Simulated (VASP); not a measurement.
Here is a VASP 6.6.1 calculation.

INCAR

```
SYSTEM = Si8CO16
ALGO = Normal
EDIFF = 1E-6
ENCUT = 520
GGA = PE
GGA_COMPAT = .False.
ISIF = 2
ISMEAR = -1
LASPH = .True.
LCHARG = .False.
LREAL = .False.
LWAVE = .False.
NBANDS = 84
NELM = 120
PREC = Accurate
SIGMA = 0.01
```

File KPOINTS:

```
k-points
0
Gamma
  1 1 1
  0 0 0
```

Contents of POSCAR:

```
Si8CO16
1.0
    0.0000000000      5.0813926900      7.0944098900
    5.0813926900      0.0000000000      7.0944098900
    5.0813926900      5.0813926900      0.0000000000
Si O C
8 16 1
Direct
    0.3167295694      0.2312008519      0.3886095411
    0.7274418619      0.7407519924      0.9675515239
    0.0745161892      0.6777431365      0.0999247670
    0.5881286802      0.1441161549      0.6419372449
    0.4292780331      0.8104190152      0.3764329697
    0.8586603335      0.3326346623      0.9319277110
   -0.0036412248     -0.0238195511      0.3276364561
    0.4753294806      0.5110582682      0.7878027730
    0.1314530179      0.2796617957      0.6054268550
    0.5866265224      0.6966479347      0.1808239066
    0.4776179435      0.3427820743      0.7379869855
    0.9966911247      0.8235039585      0.2510238989
    0.4826810538      0.2205444544      0.4493341021
    0.8776290841      0.7575417306      1.0238783548
    0.2155755300      0.8542256399      0.3880672481
    0.6333194004      0.3920095716      0.9437742211
   -0.0642078615      0.1900427109      0.1529904114
    0.5378631622      0.6427601919      0.5755213654
    0.4121431603      0.0203814679      0.3297796215
    0.8522529543      0.5415434507      0.8652736241
    0.2436905001      0.6849720811      0.8957093364
    0.8326193203      0.0394658984      0.5449372724
    0.1943427219      0.4317063884      0.2162640010
    0.5729128805      0.9622813314      0.8229912412
    0.0564086352      0.1720470115      0.7221190719
```

Potentials or basis: VASP PAW PBE potentials, release 64 (Si, O, C).

Run with:

```sh
$ cat potpaw_PBE.64/Si/POTCAR potpaw_PBE.64/O/POTCAR potpaw_PBE.64/C/POTCAR > POTCAR
$ mpirun -np 1 vasp_gam > vasp.out
```

Q: Estimate the pressure.

A: 2.3 GPa.

Q: Predict the largest force.

A: 0.237 eV/Å.

Forces in eV/Å, atoms in the order of the input:
```
Si  -0.003 -0.026  0.033
Si  -0.007 -0.007  0.018
Si   0.025 -0.020 -0.023
Si   0.027 -0.019 -0.001
Si  -0.006 -0.001 -0.001
Si  -0.029  0.014  0.020
Si   0.003  0.034 -0.006
Si  -0.002 -0.001 -0.013
O   -0.030 -0.029  0.191
O    0.000  0.002  0.000
O   -0.002  0.006  0.015
O   -0.003  0.000  0.014
O    0.005  0.014 -0.005
O   -0.006 -0.001 -0.012
O    0.000 -0.003  0.016
O   -0.004  0.005  0.005
O   -0.010 -0.009 -0.005
O    0.002  0.001  0.001
O    0.002  0.006 -0.021
O   -0.003  0.000 -0.007
O   -0.003  0.004  0.002
O   -0.002 -0.006 -0.004
O    0.012 -0.006  0.013
O   -0.002  0.005  0.000
C    0.037  0.036 -0.231
```

Caveat: the k points lie up to 0.98 Å⁻¹ apart, too coarse for converged energies, forces and pressures.

Timing: the PBE single point behind this (25 atoms in its input) took 79 s of wall time on one MPI rank of Intel Xeon 8481C. The host was shared with other jobs.
